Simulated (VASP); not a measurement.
**Li: single point with PBE**

The system is Li.

```xyz
1
Lattice="0.0000 1.7778 1.7778 1.7778 0.0000 1.7778 1.7778 1.7778 0.0000" Properties=species:S:1:pos:R:3 pbc="T T T"
Li    0.0000    0.0000    0.0000
```

This isn't the form of Li at room conditions, which is bcc.

```json
{"Program": "VASP 6.6.1", "Task": "single point", "Functional": "PBE", "Potentials or basis": "VASP PAW PBE potentials, release 64 (Li_sv)", "Cutoff": "750 eV", "k mesh": "8 × 8 × 8", "Occupations": "gaussian, width 0.1 eV", "Spin": "no spin polarisation", "Dipole correction": "no", "Further INCAR settings": "ALGO = Normal; EDIFF = 1e-06; NBANDS = 8"}
```

The pressure is 21.5 GPa and the band gap on the k mesh is zero (an odd number of electrons rules out a gap without spin polarisation).

Levels at points of the mesh, in eV from the Fermi level:
```
           k point  band 1  band 2  band 3  band 4  band 5
(0.00, 0.00, 0.00)  -45.61   -3.95   21.81   21.81   21.81
(0.50, 0.00, 0.00)  -45.45   -0.20    5.68   19.17   19.17
(0.50, 0.50, 0.00)  -45.41    2.19    7.46   12.65   12.65
```

It took 3.1 s on 1 thread of AMD EPYC 7R13 Processor (Zen 3), with other jobs on the host, peak memory 0.1 GiB.

Caveat: the k points lie up to 0.38 Å⁻¹ apart, too coarse for converged energies and pressures of a metal.
